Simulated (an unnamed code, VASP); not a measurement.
**HfO2 in VASP and in the unnamed code**

File POSCAR:

```
HfO2
1.0
    0.0000000000      2.4952089700      2.4952089700
    2.4952089700      0.0000000000      2.4952089700
    2.4952089700      2.4952089700      0.0000000000
Hf O
1 2
Direct
    0.0000000000      0.0000000000      0.0000000000
    0.2500000000      0.2500000000      0.2500000000
    0.7500000000      0.7500000000      0.7500000000
```

Contents of INCAR.step1:

```
ALGO     = Normal         # electronic algorithm
EDIFF    = 1E-4           # SCF threshold, eV
ENCUT    = 520            # plane-wave cutoff, eV
GGA      = PE             # functional
ISMEAR   = -1             # smearing method
LASPH    = True           # aspherical terms in the spheres
LCHARG   = False          # write CHGCAR
LREAL    = False          # projectors in reciprocal space
LWAVE    = True           # write WAVECAR
NELM     = 100            # most SCF steps
PREC     = Accurate       # precision mode
SIGMA    = 0.02           # smearing width, eV
```

INCAR.step2

```
ALGO     = Normal         # electronic algorithm
EDIFF    = 1E-6           # SCF threshold, eV
EDIFFG   = -0.01          # ionic threshold
ENCUT    = 520            # plane-wave cutoff, eV
IBRION   = 2              # ionic algorithm
ISIF     = 2              # what is computed and relaxed
ISMEAR   = -1             # smearing method
ISTART   = 1            
LASPH    = True           # aspherical terms in the spheres
LCHARG   = False          # write CHGCAR
LMIXTAU  = True         
LREAL    = False          # projectors in reciprocal space
LWAVE    = False          # write WAVECAR
METAGGA  = R2SCAN         # meta-GGA
NELM     = 100            # most SCF steps
NSW      = 50             # ionic steps
PREC     = Accurate       # precision mode
SIGMA    = 0.02           # smearing width, eV
```

KPOINTS

```
k-points
0
Gamma
  10 10 10
```

Input for the unnamed code:

```yaml
crystal:
  lattice:
    - [0.0, 2.49520896, 2.49520896]
    - [2.49520896, 0.0, 2.49520896]
    - [2.49520896, 2.49520896, 0.0]
  atoms:
    - { symbol: Hf, position: [0.0, 0.0, 0.0] }
    - { symbol: O, position: [0.25, 0.25, 0.25] }
    - { symbol: O, position: [0.75, 0.75, 0.75] }
  symmetry: { tolerance: 0.0003 }
hamiltonian:
  xc: r2scan
  pseudopotentials: { kind: paw, paw: { folder: soft_1 } }
basis:
  ecutwfc: 500
magnetization:
  spin_polarized: false
scf:
  occupations: { method: fermi_dirac, width: 0.02 }
kpoints:
  mp_grid: { grid: [10, 10, 10], shift: [0, 0, 0] }
  band_path:
    path:
      - [0.0, 0.0, 0.0]
      - [0.5, 0.0, 0.5]
      - [0.625, 0.25, 0.625]
      - [0.375, 0.375, 0.75]
      - [0.0, 0.0, 0.0]
      - [0.5, 0.5, 0.5]
      - [0.5, 0.25, 0.75]
      - [0.5, 0.0, 0.5]
    npoints: 10
output:
  forces: true
  stress: true
  eigenvalues: true
  write_potential: true
  elf: true
  volumetric_format: npy
  dos: { e_range: [-12, 8], de: 0.05 }
relax:
  max_steps: 30
```

Alike in both runs: task relaxation of the atoms; functional r2SCAN; k mesh 10 × 10 × 10; occupations fermi-dirac, width 0.02 eV; no spin polarisation.

|  | VASP | unnamed code |
| --- | --- | --- |
| version | VASP 6.6.1 | unnamed code |
| potentials or method | VASP PAW PBE potentials, release 64 (Hf_pv, O) | PAW plane waves |
| plane-wave cutoff (eV) | 520 | 500 |
| valence electrons in the cell | 22 | 38 |

The unnamed code gave:

| Quantity | Value |
| --- | --- |
| gap on the k mesh at the Fermi level, each at its own relaxed structure (eV) | 4.41 |

**Question.** Which values does VASP return?

**Answer.** gap on the k mesh at the Fermi level, each at its own relaxed structure (eV): 4.44.

VASP's potentials were made for PBE, not for r2SCAN. VASP's potentials hold 22 valence electrons a cell and the unnamed code's 38, so a difference there can come from the potentials and not from the codes. The unnamed code's warnings: stress scf threshold loose.

Spin-orbit coupling is off throughout. Noted on VASP's run: the relaxation stopped at its first step, so nothing moved.

Run times:

- unnamed code: 3.7 s of wall time on 2 threads of an Intel Xeon 6975P-C (Granite Rapids), started by `dft run input.yaml --threads 2 --pin off --max-ram 5120MiB --backend cpu --events-out ev --progress --plain --runs-dir out`.

Each run was timed once on a shared host, so it is rough. The unnamed code's time covers its whole relaxation. The unnamed code was a development build. These times show the scale of the cost.
